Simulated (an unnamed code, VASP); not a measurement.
One calculation of Sc, two programs

File INCAR:

```
PREC = Accurate ; ENCUT = 600
EDIFF = 1E-6 ; ISMEAR = 0
SIGMA = 0.1 ; LREAL = False
LASPH = True ; NELM = 80
ALGO = Normal ; ISIF = 3
LWAVE = False ; LCHARG = False
GGA = RP ; IVDW = 12
IBRION = 2 ; NSW = 80
EDIFFG = -0.01
```

The input KPOINTS:

```
regular mesh
0
Gamma
  10 10 10
```

Contents of POSCAR:

```
Sc
1.0
    3.2469760000      0.0604560000     -0.0060270000
    1.5769250000      2.7993070000      0.0051170000
    1.5832290000      0.9393210000      2.7074480000
Sc
1
Direct
   -0.0194200000      0.0120300000      0.0027800000
```

File input.yaml:

```yaml
crystal:
  lattice:
    - [3.246976, 0.060456, -0.006027]
    - [1.576925, 2.799307, 0.005117]
    - [1.583229, 0.939321, 2.707448]
  atoms:
    - { symbol: Sc, position: [-0.01942, 0.01203, 0.00278] }
kpoints:
  mp_grid: { grid: [10, 10, 10] }
scf:
  occupations: { method: gaussian, width: 0.1 }
hamiltonian:
  xc: rpbe
  dispersion: d3bj
  pseudopotentials: { kind: all_electron, lapw: { basis_error: 0.001 } }
output:
  forces: true
  stress: true
relax:
  f_tol: 0.01
  max_steps: 60
  cell: {}
```

Change from the starting cell: cell strained at random at fixed volume.

Alike in both runs: task relaxation of cell and atoms; functional RPBE; dispersion D3(BJ); k mesh 10 × 10 × 10; occupations gaussian, width 0.1 eV; no spin polarisation.

|  | VASP | unnamed code |
| --- | --- | --- |
| version | VASP 6.6.1 | unnamed code |
| potentials or method | VASP PAW PBE potentials, release 64 (Sc_sv), cutoff 600 eV | all-electron LAPW, scalar-relativistic |

|  | VASP | unnamed code | unnamed code less VASP |
| --- | --- | --- | --- |
| relaxed volume (Å³/atom) | 17.20 | 17.15 | -0.056 |
| relaxed cell length with the largest relative difference (Å) | 2.898 | 2.895 | -0.0032 |

VASP's potentials were made for PBE, not for RPBE. The unnamed code ran all-electron here, and VASP with PAW potentials.

Noted on VASP's run: the volume moved by over 15 %. Noted on the unnamed code's run: the volume moved by over 15 %.

How long it took:

- unnamed code: 82 s of wall time on 1 thread of an Arm Neoverse V1, started by `dft run input.yaml --threads 1 --pin off --max-ram 3072MiB --backend cpu --events-out ev --progress --plain --runs-dir out`.

Each run was timed once on a shared host, so it is rough. The unnamed code's time covers its whole relaxation, of 7 steps. The unnamed code was a development build. These times show the scale of the cost.
